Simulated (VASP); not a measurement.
Wanted: the native input for a VASP 6.6.1 run.

```
Task                   : single point
Functional             : PBE
Potentials or basis    : VASP PAW PBE potentials, release 64 (Se)
Cutoff                 : 520 eV
k mesh                 : 15 × 15 × 15
Occupations            : fermi-dirac, width 0.0612256 eV
Spin                   : no spin polarisation
Dipole correction      : no
Further INCAR settings : ALGO = Normal; EDIFF = 1e-06; NBANDS = 13
```

The structure of Se lies in POSCAR:

```
Se
1.0
    0.0000000000      3.2081323947      3.2081323947
    3.2081323947      0.0000000000      3.2081323947
    3.2081323947      3.2081323947      0.0000000000
Se
2
Direct
    0.0000000000      0.0000000000      0.0000000000
    0.2500000000      0.2500000000      0.2500000000
```

This isn't the form of Se at room conditions, which is trigonal, of chains.

One way to write it, as run:

INCAR

```
SYSTEM = Se
PREC = Accurate
ENCUT = 520
EDIFF = 1E-6
ISMEAR = -1
SIGMA = 0.06122561905347299
LREAL = .False.
LASPH = .True.
NELM = 60
ALGO = Normal
ISIF = 2
LWAVE = .False.
LCHARG = .False.
GGA = PE
NBANDS = 13
```

KPOINTS

```
regular mesh
0
Gamma
  15 15 15
  0 0 0
```

Potentials or basis: VASP PAW PBE potentials, release 64 (Se).

Command:

```console
$ cat potpaw_PBE.64/Se/POTCAR > POTCAR
$ mpirun -np 1 vasp_std > vasp.out
```

Results of the run:

* Pressure: -1.4 GPa
* Band gap on the k mesh: zero (bands 6 and 7 overlap by 1.00 eV)

Wall time 38 s on 1 thread of Intel(R) Xeon(R) Platinum 8488C (Sapphire Rapids) (shared host), peak memory 0.25 GiB.
